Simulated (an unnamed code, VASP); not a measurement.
## Mg3Sn2N2: VASP beside the unnamed code

```
CELL_PARAMETERS angstrom
3.40000 0.00000 0.00000
-1.70000 2.94449 0.00000
0.00000 0.00000 12.17000
ATOMIC_POSITIONS crystal
Mg 0.00000 0.00000 0.00000
Mg 0.66667 0.33333 0.19300
Mg 0.33333 0.66667 0.80700
Sn 0.33333 0.66667 0.40100
Sn 0.66667 0.33333 0.59900
N 0.33333 0.66667 0.09500
N 0.66667 0.33333 0.90500
```

Alike in both runs: task relaxation of cell and atoms; functional PBE; k mesh 5 × 5 × 2; occupations gaussian, width 0.2 eV; no spin polarisation.

```csv
,VASP,unnamed code
version,VASP 6.6.1,unnamed code
potentials or method,"VASP PAW PBE potentials, release 64 (Mg_sv, Sn_d, N)","scalar-relativistic, plane waves, PAW"
plane-wave cutoff (eV),840,420
valence electrons in the cell,68,68
```

The unnamed code gave:

- gap on the k mesh at the Fermi level, each at its own relaxed structure (eV): none
- relaxed volume (Å³/atom): 17.00
- relaxed length of the cell vector where the two differ most in proportion (Å): 12.311

Task: Which values does VASP return?

Result: gap on the k mesh at the Fermi level, each at its own relaxed structure (eV): none; relaxed volume (Å³/atom): 16.84; relaxed length of the cell vector where the two differ most in proportion (Å): 12.114.

A gap of «none» marks a metal or a gap that the smearing closes.

The k mesh is coarse, so the values compare programs but aren't converged.

Cost of the runs:

|  | VASP | unnamed code |
| --- | --- | --- |
| wall time | not given | 27 s |
| run on | 1 core | 1 thread |
| processor | Intel Xeon Platinum 8259CL (Skylake/Cascade Lake) | Intel Xeon at 2.7 GHz |
| launch command | `mpirun -np 1 vasp_std > vasp.out` | `dft run input.yaml --threads 1 --pin off --max-ram 2560MiB --backend cpu --events-out ev --progress --plain --runs-dir out` |

Each time is that of a single run on a shared host, so it is rough. The unnamed code's time covers its whole relaxation, of 6 steps. The unnamed code was a development build.
